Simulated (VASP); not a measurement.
Wanted: the native input for a VASP 6.6.1 run.

| Quantity | Value |
| --- | --- |
| Task | electric field gradients |
| Functional | r2SCAN |
| Potentials or basis | VASP PAW PBE potentials, release 64 (Hg) |
| Cutoff | 520 eV |
| k mesh | 13 × 13 × 13 |
| Occupations | fermi-dirac, width 0.08 eV |
| Spin | no spin polarisation |
| Dipole correction | no |
| Further INCAR settings | ALGO = Normal; EDIFF = 1e-08; NBANDS = 12 |

The system is Hg.

```
Hg
1.0
    -2.06969    2.06969    1.80226
     2.06969   -2.06969    1.80226
     2.06969    2.06969   -1.80226
Hg
1
Direct
  0.00000 0.00000 0.00000
```

These files were run (other wordings do the same):

POSCAR

```
Hg
1.0
   -2.0696950000      2.0696950000      1.8022580000
    2.0696950000     -2.0696950000      1.8022580000
    2.0696950000      2.0696950000     -1.8022580000
Hg
1
Direct
    0.0000000000      0.0000000000      0.0000000000
```

INCAR.step1

```
PREC = Accurate
ENCUT = 520
ISMEAR = -1
SIGMA = 0.08
LREAL = False
LASPH = True
NELM = 100
NBANDS = 12
GGA = PE
ALGO = Normal
EDIFF = 1E-4
LWAVE = True
LCHARG = False
```

INCAR.step2

```
PREC = Accurate
ENCUT = 520
EDIFF = 1E-8
ISMEAR = -1
SIGMA = 0.08
LREAL = False
LASPH = True
NELM = 100
ALGO = Normal
ISIF = 2
LWAVE = False
LCHARG = False
METAGGA = R2SCAN
LMIXTAU = True
LEFG = True
NBANDS = 12
ISTART = 1
```

KPOINTS

```
regular mesh
0
Gamma
  13 13 13
```

Potentials or basis: VASP PAW PBE potentials, release 64 (Hg).

Command:

```bash
$ cat potpaw_PBE.64/Hg/POTCAR > POTCAR
$ cp INCAR.step1 INCAR
$ mpirun -np 1 vasp_std > vasp.out
$ cp INCAR.step2 INCAR
$ mpirun -np 1 vasp_std > vasp.out
```

Results of the run:

```
Pressure                                : -1.4 GPa
Band gap on the k mesh                  : zero (bands 6 and 7 overlap by 1.29 eV)
Largest electric field gradient by atom : Hg -1.9 V/Å²
```

Caveat: without QUAD_EFG the Cq values of the log hold for a quadrupole moment of 1 mb, not for the nuclei; the PAW data sets were made with another functional, which shifts forces and pressure a little; spin-orbit coupling is left out, which moves the levels of the heavy elements.

It took 3.8 min on 1 thread of Intel(R) Xeon(R) Platinum 8488C (Sapphire Rapids) (shared host), peak memory 0.21 GiB.
